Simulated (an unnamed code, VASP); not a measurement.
# P in VASP and in the unnamed code

File INCAR:

```
SYSTEM = P
PREC = Accurate ; ENCUT = 520
EDIFF = 1E-7 ; ISMEAR = 0
SIGMA = 0.05 ; LREAL = .False.
LASPH = .True. ; NELM = 60
ALGO = Normal ; ISIF = 2
LWAVE = .False. ; LCHARG = .False.
GGA = CA ; NBANDS = 18
```

KPOINTS

```
regular mesh
0
Gamma
  8 1 6
  0 0 0
```

POSCAR

```
P
1.0
    3.2837277200      0.0000000000      0.0000000000
    0.0000000000     34.8570309900      0.0000000000
    0.0000000000      0.0000000000      4.6320847100
P
4
Direct
    0.0341114863      0.9702614300      0.5706128258
    0.0000000000      0.0297385700      0.4078492800
    0.5000000000      0.0297385700      0.0921507200
    0.5000000000      0.9702614300      0.9078492800
```

Input for the unnamed code:

```yaml
crystal:
  lattice:
    - [3.28372772, 0.0, 0.0]
    - [0.0, 34.85703099, 0.0]
    - [0.0, 0.0, 4.63208471]
  atoms:
    - { symbol: P, position: [0.0341114863, 0.97026143, 0.5706128258] }
    - { symbol: P, position: [0.0, 0.02973857, 0.40784928] }
    - { symbol: P, position: [0.5, 0.02973857, 0.09215072] }
    - { symbol: P, position: [0.5, 0.97026143, 0.90784928] }
basis:
  ecutwfc: 420
kpoints:
  mp_grid: { grid: [8, 1, 6] }
hamiltonian:
  xc: lda
scf:
  occupations: { method: gaussian, width: 0.05 }
output:
  forces: true
  stress: true
  eigenvalues: true
```

Alike in both runs: task single point; functional LDA; k mesh 8 × 1 × 6; occupations gaussian, width 0.05 eV; no spin polarisation.

|  | VASP | unnamed code |
| --- | --- | --- |
| version | VASP 6.6.1 | unnamed code |
| potentials or method | VASP PAW LDA potentials, release 64 (P) | scalar-relativistic, plane waves, PAW |
| plane-wave cutoff (eV) | 520 | 420 |
| valence electrons in the cell | 20 | 20 |

VASP gave:

* gap on the k mesh at the Fermi level (eV): 0.98
* least direct gap on the mesh (eV): 1.02
* rms of the force components (eV/Å): 0.492

Estimate the unnamed code's values.

gap on the k mesh at the Fermi level (eV): 0.96; least direct gap on the mesh (eV): 1.00; rms of the force components (eV/Å): 0.491.

LDA's correlation is that of Perdew and Zunger in VASP and of Perdew and Wang (1992) in the unnamed code. Atom by atom the forces differ by 0.025 eV/Å (rms over components).

Time and hardware:

- unnamed code: 8.4 s of wall time on 2 threads of an Arm Neoverse V2, started by `dft run input.yaml --threads 2 --pin off --max-ram 5120MiB --backend cpu --events-out ev --progress --plain --runs-dir out`.

Each time is that of a single run on a shared host, so it is rough. A run may also have computed things that aren't shown. The unnamed code was a development build.
